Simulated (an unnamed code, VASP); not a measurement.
**GaSb2 in VASP and in the unnamed code**

Contents of INCAR:

```
ALGO     = Normal         # electronic algorithm
EDIFF    = 1E-6           # SCF threshold, eV
EDIFFG   = -0.04          # ionic threshold
ENCUT    = 600            # plane-wave cutoff, eV
GGA      = PE             # functional
IBRION   = 2              # ionic algorithm
ISIF     = 3              # what is computed and relaxed
ISMEAR   = 0              # smearing method
LASPH    = T              # aspherical terms in the spheres
LCHARG   = F              # write CHGCAR
LREAL    = F              # projectors in reciprocal space
LWAVE    = F              # write WAVECAR
NELM     = 60             # most SCF steps
NSW      = 90             # ionic steps
PREC     = Accurate       # precision mode
SIGMA    = 0.1            # smearing width, eV
```

Contents of KPOINTS:

```
k-points
0
Gamma
  6 6 4
```

File POSCAR:

```
GaSb2
1.0
    3.3168386000      0.0000000000      0.0000000000
    0.0000000000      3.3168386000      0.0000000000
    0.0000000000      0.0000000000      6.3370892400
Ga Sb
1 2
Direct
    0.0000000000      0.0000000000      0.0000000000
    0.5000000000      0.5000000000      0.2700000100
    0.5000000000      0.5000000000      0.7299999900
```

Input for the unnamed code:

```yaml
crystal:
  lattice:
    - [3.3168386, 0.0, 0.0]
    - [0.0, 3.3168386, 0.0]
    - [0.0, 0.0, 6.33708924]
  atoms:
    - { symbol: Ga, position: [0.0, 0.0, 0.0] }
    - { symbol: Sb, position: [0.5, 0.5, 0.27000001] }
    - { symbol: Sb, position: [0.5, 0.5, 0.72999999] }
basis:
  ecutwfc: 420
kpoints:
  mp_grid: { grid: [6, 6, 4] }
hamiltonian:
  xc: pbe
scf:
  occupations: { method: gaussian, width: 0.1 }
  lower_state_search: "off"
output:
  forces: true
  stress: true
  eigenvalues: true
relax:
  adjacent_minimum: "off"
  f_tol: 0.04
  max_steps: 70
  cell: { stress_tol: 0.4 }
```

Change from the starting cell: species swapped into the FeSi2 type (P4/mmm, No. 123).

Alike in both runs: task relaxation of cell and atoms; functional PBE; k mesh 6 × 6 × 4; occupations gaussian, width 0.1 eV; no spin polarisation.

|  | VASP | unnamed code |
| --- | --- | --- |
| version | VASP 6.6.1 | unnamed code |
| potentials or method | VASP PAW PBE potentials, release 64 (Ga_d, Sb), cutoff 600 eV | scalar-relativistic, plane waves, PAW |
| valence electrons in the cell | 23 | 43 |

|  | VASP | unnamed code | unnamed code less VASP |
| --- | --- | --- | --- |
| gap on the k mesh at the Fermi level, each at its own relaxed structure (eV) | none | none | - |
| relaxed volume (Å³/atom) | 27.47 | 27.54 | +0.070 |
| relaxed length of the cell vector where the two differ most in proportion (Å) | 3.544 | 3.552 | +0.0077 |

A gap of «none» marks a metal or a gap that the smearing closes. VASP's potentials hold 23 valence electrons a cell and the unnamed code's 43, so a difference there can come from the potentials and not from the codes.

Neither program's run includes spin-orbit coupling. Noted on VASP's run: the volume moved by over 15 %.

How long it took:

|  | VASP | unnamed code |
| --- | --- | --- |
| wall time | not given | 8.9 s |
| run on | 1 core | 1 thread |
| processor | Intel Xeon 8259CL | AMD EPYC 9R45 (Zen 5) |
| launch command | `mpirun -np 1 vasp_std > vasp.out` | `dft run input.yaml --threads 1 --pin off --max-ram 2560MiB --backend cpu --events-out ev --progress --plain --runs-dir out` |

Each time is that of a single run on a host shared with other jobs, which can slow it. The unnamed code's time covers its whole relaxation, of 6 steps. The unnamed code was a development build. These times show the scale of the cost.
